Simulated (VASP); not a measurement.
Si:

```
Si
1.0
     5.43100    0.00000    0.00000
     0.00000    5.43100    0.00000
     0.00000    0.00000    5.43100
Si
8
Direct
  0.00000 0.00000 0.00000
  0.25000 0.25000 0.25000
  0.00000 0.50000 0.50000
  0.25000 0.75000 0.75000
  0.50000 0.00000 0.50000
  0.75000 0.25000 0.75000
  0.50000 0.50000 0.00000
  0.75000 0.75000 0.25000
```

Base run:

| Quantity | Value |
| --- | --- |
| Program | VASP 6.6.1 |
| Functional | PBE |
| Potentials or basis | VASP PAW PBE potentials, release 64 (Si) |
| Cutoff | 500 eV |
| k mesh | 4 × 4 × 4 |
| Occupations | gaussian, width 0.01 eV |
| Spin | no spin polarisation |

Its results: band gap on the k mesh 0.62 eV; pressure 1.9 GPa.

Problem. The run is repeated on the same cell with these changes: functional from PBE to r2SCAN; cutoff from 500 eV to 550 eV. What comes out?

Solution. Band gap on the k mesh 0.81 eV; pressure 0.5 GPa.

Caveats: the PAW data sets were made with another functional, which shifts forces and pressure a little (at least some runs).

A k mesh can miss the band edges.

Wall-clock times with 8 atoms in the input: PBE single point, 35 s; r2SCAN single point, 99 s. They ran on one MPI rank of Intel Xeon 8481C. Launch command: `mpirun -np 1 vasp_std > vasp.out`. Each time covers all that its run computed. The hosts were shared, so the times are rough.
